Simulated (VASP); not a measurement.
AlP:

```
CELL_PARAMETERS angstrom
0.00000 2.75249 2.75249
2.75249 0.00000 2.75249
2.75249 2.75249 0.00000
ATOMIC_POSITIONS crystal
P 0.75000 0.75000 0.75000
Al 0.00000 0.00000 0.00000
```

- Program: VASP 6.6.1
- Task: relaxation of cell and atoms
- Functional: SCAN
- Potentials or basis: VASP PAW PBE potentials, release 64 (P, Al)
- Cutoff: 680 eV
- k mesh: 9 × 9 × 9
- Occupations: gaussian, width 0.03 eV
- Spin: no spin polarisation

At the start: pressure -1.9 GPa; volume 20.85 Å³/atom.

Q: How do energy, volume and symmetry change on relaxing?

A: Over 6 steps the energy falls by 2.6 meV/atom and the volume is 20.42 Å³/atom (-2.1 %); space group F-43m (No. 216, to 0.1 Å) before and after.

Step by step:
| step | energy change (eV) | largest force (eV/Å) | pressure (GPa) | volume (Å³) |
| --- | --- | --- | --- | --- |
| 1 | 0.0000 | 0.0000 | -1.85 | 41.71 |
| 2 | -0.0030 | 0.0000 | 1.31 | 40.27 |
| 3 | -0.0053 | 0.0000 | 0.03 | 40.82 |
| 4 | -0.0053 | 0.0000 | -0.01 | 40.84 |
| 5 | -0.0052 | 0.0000 | -0.01 | 40.84 |
| 6 | -0.0052 | 0.0000 | -0.01 | 40.84 |

Final structure:
```
P Al
1.0
     0.00000    2.73326    2.73326
     2.73326    0.00000    2.73326
     2.73326    2.73326    0.00000
P Al
1 1
Direct
  0.75000 0.75000 0.75000
  0.00000 0.00000 0.00000
```

Caveat: the PAW data sets were made with another functional, which shifts forces and pressure a little.

The SCAN cell relaxation behind this (2 atoms in its input) took 19 min (wall time) on one MPI rank of AMD EPYC 7R43 (Zen 3). The command was `mpirun -np 1 vasp_std > vasp.out`. The host was shared with other jobs.
